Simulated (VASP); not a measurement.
# CuO (C2/c) in VASP: single point with PBE+U

Aim: the single point of CuO with PBE+U.

All numbers are computed with VASP 6.6.1; they aren't measurements. Logs are shortened: lines on timing, memory, paths and dates and some standing lists are left out, and cuts for length are marked.

## 1. The cell of the first run

The structure is monoclinic, space group C2/c (No. 15). The conventional cell has a = 4.415 Å, b = 3.774 Å, c = 5.204 Å, α = 90.00°, β = 91.52°, γ = 90.00°. Within 2.6 Å of Cu (site symmetry -1) lie 4 O at 1.95 Å. O (site symmetry 2) has 4 Cu at 1.95 Å and 2 O at 2.60 Å within 2.7 Å.

## 2. Single point, PBE+U, collinear spin, ferromagnetic start (10.83 Å³/atom)

Contents of INCAR:

```
  PREC = Accurate
  ENCUT = 600
  EDIFF = 1E-6
  ISMEAR = 0
  SIGMA = 0.05
  LREAL = False
  LASPH = True
  NELM = 200
  ALGO = Normal
  ISIF = 2
  LWAVE = False
  LCHARG = True
  ISPIN = 2
  MAGMOM = 0.64 0.64 0.35 0.35
  LORBIT = 11
  LMAXMIX = 4
  LDAU = True
  LDAUTYPE = 2
  LDAUL = 2 -1
  LDAUU = 4 0
  LDAUJ = 0 0
  LDAUPRINT = 1
  GGA = PE
  LELF = True
  LVHAR = True
  NBANDS = 29
  GGA_COMPAT = False
```

Contents of KPOINTS:

```
regular mesh
0
Gamma
  8 8 4
```

Contents of POSCAR:

```
CuO
1.0
    2.2027999804     -1.8867698971      0.1456894317
    2.2027999804      1.8867698971      0.1456894317
   -0.4808698483      0.0000000000      5.1815840324
Cu O
2 2
Direct
    0.0000000000      0.5000000000      0.0000000000
    0.5000000000      0.0000000000      0.5000000000
    0.5100042567      0.4899957433      0.2500000000
    0.4899957433      0.5100042567      0.7500000000
```

Potentials or basis: VASP PAW PBE potentials, release 64 (Cu, O).

Launch:

```bash
$ cat potpaw_PBE.64/Cu/POTCAR potpaw_PBE.64/O/POTCAR > POTCAR
$ mpirun -np 1 vasp_std > vasp.out
```

OUTCAR:

```text
PREC = Accurate
   ENCUT = 600
   EDIFF = 1E-6
   ISMEAR = 0
   LREAL = False
   LASPH = True
   NELM = 200
   ISIF = 2
   ISPIN = 2
   LORBIT = 11
   GGA = PE

 ion  position               nearest neighbor table
   1  0.000  0.500  0.000-   3 1.95   4 1.95   4 1.95   3 1.95
   2  0.500  0.000  0.500-   4 1.95   3 1.95   4 1.95   3 1.95
   3  0.510  0.490  0.250-   2 1.95   1 1.95   2 1.95   1 1.95
   4  0.490  0.510  0.750-   1 1.95   2 1.95   2 1.95   1 1.95

  LATTYP: Found a base centered monoclinic cell.
 ALAT       =     4.4152250969
 B/A-ratio  =     0.8546653254
 C/A-ratio  =     1.1786147515
 COS(beta)  =    -0.0264933716

  Lattice vectors:

 A1 = (   2.2027999804,  -1.8867698971,   0.1456894317)
 A2 = (   2.2027999804,   1.8867698971,   0.1456894317)
 A3 = (  -0.4808698483,   0.0000000000,   5.1815840324)

Analysis of symmetry for initial positions (statically):
=====================================================================
 Subroutine PRICEL returns:
 Original cell was already a primitive cell.

 Routine SETGRP: Setting up the symmetry group for a
 base centered monoclinic supercell.

 Subroutine GETGRP returns: Found  4 space group operations
 (whereof  2 operations were pure point group operations)
 out of a pool of  4 trial point group operations.

The static configuration has the point symmetry S_2 .
 The point group associated with its full space group is C_2h.

Analysis of symmetry for dynamics (positions and initial velocities):
=====================================================================
 Subroutine PRICEL returns:
 Original cell was already a primitive cell.

 Routine SETGRP: Setting up the symmetry group for a
 base centered monoclinic supercell.

 Subroutine GETGRP returns: Found  4 space group operations
 (whereof  2 operations were pure point group operations)
 out of a pool of  4 trial point group operations.

The dynamic configuration has the point symmetry S_2 .
[... 219 lines left out ...]
  o =  0.9642  v =  0.0000  0.0000  0.0000  0.0000  0.0000 -0.0812  0.0480  0.0242  0.0735  0.9925      0.0000  0.0000  0.0000  0.0000  0.0000  0.0000  0.0000  0.0000  0.0000  0.0000
  o =  0.9659  v =  0.0000  0.0000  0.0000  0.0000  0.0000 -0.0742  0.7663 -0.1213 -0.6266  0.0062      0.0000  0.0000  0.0000  0.0000  0.0000  0.0000  0.0000  0.0000  0.0000  0.0000
  o =  0.9726  v = -0.0828  0.7558 -0.1232 -0.6261  0.1216  0.0000  0.0000  0.0000  0.0000  0.0000      0.0000  0.0000  0.0000  0.0000  0.0000  0.0000  0.0000  0.0000  0.0000  0.0000
  o =  0.9733  v = -0.0863 -0.0422  0.0442  0.1428  0.9841  0.0000  0.0000  0.0000  0.0000  0.0000      0.0000  0.0000  0.0000  0.0000  0.0000  0.0000  0.0000  0.0000  0.0000  0.0000
  o =  0.9754  v =  0.0000  0.0000  0.0000  0.0000  0.0000  0.4775  0.0075 -0.8687  0.1213  0.0509      0.0000  0.0000  0.0000  0.0000  0.0000  0.0000  0.0000  0.0000  0.0000  0.0000
  o =  0.9794  v =  0.4587  0.0049 -0.8769  0.1297  0.0610  0.0000  0.0000  0.0000  0.0000  0.0000      0.0000  0.0000  0.0000  0.0000  0.0000  0.0000  0.0000  0.0000  0.0000  0.0000
  o =  1.0255  v =  0.0377 -0.6469 -0.0888 -0.7513  0.0886  0.0000  0.0000  0.0000  0.0000  0.0000      0.0000  0.0000  0.0000  0.0000  0.0000  0.0000  0.0000  0.0000  0.0000  0.0000

 number of electron      33.9999985 magnetization       1.9535665

 Free energy of the ion-electron system (eV)
  ---------------------------------------------------
  ext. energy  EPLUGINS =         0.00000000
  ---------------------------------------------------
  free energy    TOTEN  =       -17.23443721 eV

  energy without entropy =      -17.23402344  energy(sigma->0) =      -17.23423033

 E-fermi :   4.8557     XC(G=0): -11.4030

 val. band max:        4.8465529928   @ k =  -0.3750   0.3750   0.0000
 cond. band min:       4.8630920940   @ k =  -0.3750   0.3750   0.0000
 fundamental gap:      0.0165391011
 Fermi energy:         4.8556890803

 spin component 1

 k-point     1 :       0.0000    0.0000    0.0000
  band No.  band energies     occupation
      1     -14.7247      1.00000
      2     -13.4311      1.00000
      3      -3.4718      1.00000
      4      -2.2383      1.00000
      5      -1.9699      1.00000
      6      -0.2874      1.00000
[... 1529 lines left out ...]
     28      22.9715      0.00000
     29      25.5015      0.00000

 [... further k-points ...]

------------------------ aborting loop because EDIFF is reached ----------------------------------------

  FORCE on cell =-STRESS in cart. coord.  units (eV):
  Direction    XX          YY          ZZ          XY          YZ          ZX
  --------------------------------------------------------------------------------------
  -------------------------------------------------------------------------------------
  Total        0.4577541      0.6661484      0.3767316      0.0000000      0.0000000      0.0661838
  in kB       16.9238346     24.6284769     13.9283150      0.0000000      0.0000000      2.4469110
  external PRESSURE =      18.4935422 kB  Pullay stress =       0.0000000 kB

 VOLUME and BASIS-vectors are now :
 -----------------------------------------------------------------------------
  energy-cutoff  :      600.00
  volume of cell :       43.34
      direct lattice vectors                 reciprocal lattice vectors
     2.202799980 -1.886769897  0.145689432     0.225599142 -0.265003168  0.020936421
     2.202799980  1.886769897  0.145689432     0.225599142  0.265003168  0.020936421
    -0.480869848  0.000000000  5.181584032    -0.012686241  0.000000000  0.191813848

 POSITION                                       TOTAL-FORCE (eV/Angst)
 -----------------------------------------------------------------------------------
      1.10140      0.94338      0.07284        -0.000000      0.000000     -0.000000
      0.86097     -0.94338      2.66364        -0.000000      0.000000     -0.000000
      2.08258     -0.03775      1.44109         0.000000      0.002395      0.000000
      1.84215      0.03775      4.03188         0.000000     -0.002395     -0.000000
 -----------------------------------------------------------------------------------
    total drift:                                0.000000      0.000000     -0.000000

  FREE ENERGIE OF THE ION-ELECTRON SYSTEM (eV)
  ---------------------------------------------------
  free  energy   TOTEN  =       -17.2344372146 eV

  energy  without entropy=      -17.2340234396  energy(sigma->0) =      -17.23423033

 total charge

# of ion       s       p       d       tot
------------------------------------------
    1        0.388   0.391   9.141   9.921
    2        0.388   0.391   9.141   9.921
    3        1.554   3.436   0.000   4.990
    4        1.554   3.436   0.000   4.990
--------------------------------------------------
tot          3.884   7.655  18.283  29.821

 magnetization (x)

# of ion       s       p       d       tot
------------------------------------------
    1       -0.006   0.002   0.638   0.634
    2       -0.006   0.002   0.638   0.634
    3        0.020   0.283   0.000   0.303
    4        0.020   0.283   0.000   0.303
--------------------------------------------------
tot          0.029   0.569   1.275   1.873
```

OSZICAR:

```text
N       E                     dE             d eps       ncg     rms          rms(c)
DAV:   1     0.327438436806E+03    0.32744E+03   -0.17024E+04  9861   0.202E+03
DAV:   2     0.241851088632E+02   -0.30325E+03   -0.27260E+03  9161   0.402E+02
DAV:   3    -0.198028616044E+02   -0.43988E+02   -0.41169E+02 10112   0.153E+02
DAV:   4    -0.212750397901E+02   -0.14722E+01   -0.14620E+01 11082   0.307E+01
DAV:   5    -0.212998798759E+02   -0.24840E-01   -0.24837E-01 10476   0.385E+00    0.161E+01
DAV:   6    -0.175361036799E+02    0.37638E+01   -0.18891E+01 12798   0.126E+02    0.940E+00
DAV:   7    -0.171374269663E+02    0.39868E+00   -0.48836E+00 12066   0.670E+01    0.271E+00
DAV:   8    -0.172439019135E+02   -0.10647E+00   -0.70170E-01 13730   0.105E+01    0.231E+00
DAV:   9    -0.172224917028E+02    0.21410E-01   -0.12488E-01 13190   0.184E+01    0.142E+00
DAV:  10    -0.172358937389E+02   -0.13402E-01   -0.45861E-02 12951   0.241E+00    0.869E-01
DAV:  11    -0.172337237075E+02    0.21700E-02   -0.13709E-02 13540   0.550E+00    0.808E-02
DAV:  12    -0.172344225250E+02   -0.69882E-03   -0.40199E-03 12814   0.596E-01    0.724E-02
DAV:  13    -0.172344172022E+02    0.53227E-05   -0.15502E-04 13704   0.157E-01    0.348E-02
DAV:  14    -0.172344249963E+02   -0.77941E-05   -0.26147E-05 13879   0.106E-01    0.213E-02
DAV:  15    -0.172344363181E+02   -0.11322E-04   -0.68727E-06 12605   0.116E-01    0.587E-03
DAV:  16    -0.172344372146E+02   -0.89648E-06   -0.19000E-06  7261   0.365E-02
   1 F= -.17234437E+02 E0= -.17234230E+02  d E =-.413775E-03  mag=     1.9536
```

Wall time 7 min (1 thread of Oxide Virtual Turin-like, shared host); peak memory 0.26 GiB.

Results:

```
Free energy                                           : -17.2344 eV
Pressure                                              : 1.8 GPa
Net moment                                            : 1.95 μB per cell
Site moments                                          : Cu +0.63; O +0.30 μB
Valence electrons inside the program's atomic spheres : Cu 9.92; O 4.99
```

Forces in eV/Å, atoms in the order of the input:
```
Cu   0.000  0.000  0.000
Cu   0.000  0.000  0.000
O    0.000  0.002  0.000
O    0.000 -0.002  0.000
```

Stress tensor (GPa, compression positive):
```
1.69 0.00 0.24
0.00 2.46 0.00
0.24 0.00 1.39
```

Levels at points of the mesh, in eV from the Fermi level:
Spin up:
```tsv
k point	band 16	band 17	band 18	band 19	band 20	band 21
(0.00, 0.00, 0.00)	-2.38	-0.47	-0.15	1.38	6.52	7.34
(0.50, 0.00, 0.00)	-2.07	-0.76	-0.51	3.92	6.26	6.62
(0.50, 0.50, 0.00)	-2.56	-2.18	0.16	2.74	7.67	8.54
(0.00, 0.00, 0.50)	-2.14	-0.90	-0.90	3.57	3.57	11.78
(0.50, 0.00, 0.50)	-2.57	-1.42	-0.32	4.73	6.10	8.29
(0.50, 0.50, 0.50)	-2.57	-1.95	-1.95	4.47	4.47	9.77
```
Spin down:
| k point | band 12 | band 13 | band 14 | band 15 | band 16 | band 17 | band 18 | band 19 | band 20 | band 21 |
| --- | --- | --- | --- | --- | --- | --- | --- | --- | --- | --- |
| (0.00, 0.00, 0.00) | -3.06 | -3.03 | -2.55 | -2.49 | -1.79 | 1.52 | 1.63 | 1.96 | 6.62 | 7.67 |
| (0.50, 0.00, 0.00) | -3.60 | -3.34 | -2.51 | -2.41 | -1.52 | 1.46 | 1.64 | 3.94 | 6.57 | 6.79 |
| (0.50, 0.50, 0.00) | -3.72 | -3.52 | -3.27 | -2.02 | -1.64 | -0.18 | 2.39 | 2.70 | 7.61 | 8.70 |
| (0.00, 0.00, 0.50) | -3.64 | -3.14 | -3.14 | -1.60 | -1.60 | 1.33 | 1.33 | 3.86 | 3.86 | 11.95 |
| (0.50, 0.00, 0.50) | -3.64 | -3.27 | -2.79 | -2.41 | -2.04 | 0.88 | 1.69 | 4.85 | 6.38 | 8.46 |
| (0.50, 0.50, 0.50) | -3.78 | -2.47 | -2.47 | -2.03 | -2.03 | 0.81 | 0.81 | 4.46 | 4.46 | 10.03 |

Eigenvalues of the final occupation matrices:
```csv
site,spin,trace,eigenvalues
site 1 d,1,4.90,0.95 0.97 0.97 0.98 1.03
site 1 d,2,4.26,0.42 0.94 0.96 0.97 0.98
site 2 d,1,4.90,0.95 0.97 0.97 0.98 1.03
site 2 d,2,4.26,0.42 0.94 0.96 0.97 0.98
```

The state reached can hang on the start; a lower one may exist.
